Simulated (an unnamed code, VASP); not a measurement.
# ZnSnP2 in VASP and in the unnamed code

```
CELL_PARAMETERS angstrom
4.00522 0.00000 0.00000
0.00000 4.00522 0.00000
0.00000 0.00000 5.62996
ATOMIC_POSITIONS crystal
Zn 0.00000 0.00000 0.00000
Sn 0.50000 0.50000 0.50000
P 0.00000 0.50000 0.22692
P 0.50000 0.00000 0.77308
```

Alike in both runs: task single point; functional HSE06; k mesh 4 × 4 × 2; no spin polarisation.

|  | VASP | unnamed code |
| --- | --- | --- |
| version | VASP 6.6.1 | unnamed code |
| potentials or method | VASP PAW PBE potentials, release 64 (Zn, Sn_d, P) | plane waves, PAW |
| plane-wave cutoff (eV) | 400 | 420 |
| occupations | gaussian, width 0.01 eV | fixed |
| valence electrons in the cell | 36 | 36 |

The unnamed code gave:

- gap on the k mesh at the Fermi level (eV): 1.32
- pressure (GPa): 0.5
- traceless stress, the component that is largest in VASP (GPa): -0.61
- rms of the force components (eV/Å): 0.095

Question: Estimate VASP's values.

Answer: gap on the k mesh at the Fermi level (eV): 1.32; pressure (GPa): 0.2; traceless stress, the component that is largest in VASP (GPa): -0.66; rms of the force components (eV/Å): 0.102.

Atom by atom the forces differ by 0.007 eV/Å (rms over components). The unnamed code's warnings: stress exchange threshold loose, stress scf threshold loose.

The k mesh is coarse, so the values compare programs but aren't converged.

How long it took:

- unnamed code: 11 s of wall time on 4 threads of an Arm Neoverse V2, started by `dft run input.yaml --threads 4 --pin off --max-ram 5529MiB --backend cpu --events-out ev --progress --plain --runs-dir out`.

Each time is that of a single run on a shared host, so it is rough. A time includes anything else that the run computed. The unnamed code was a development build.
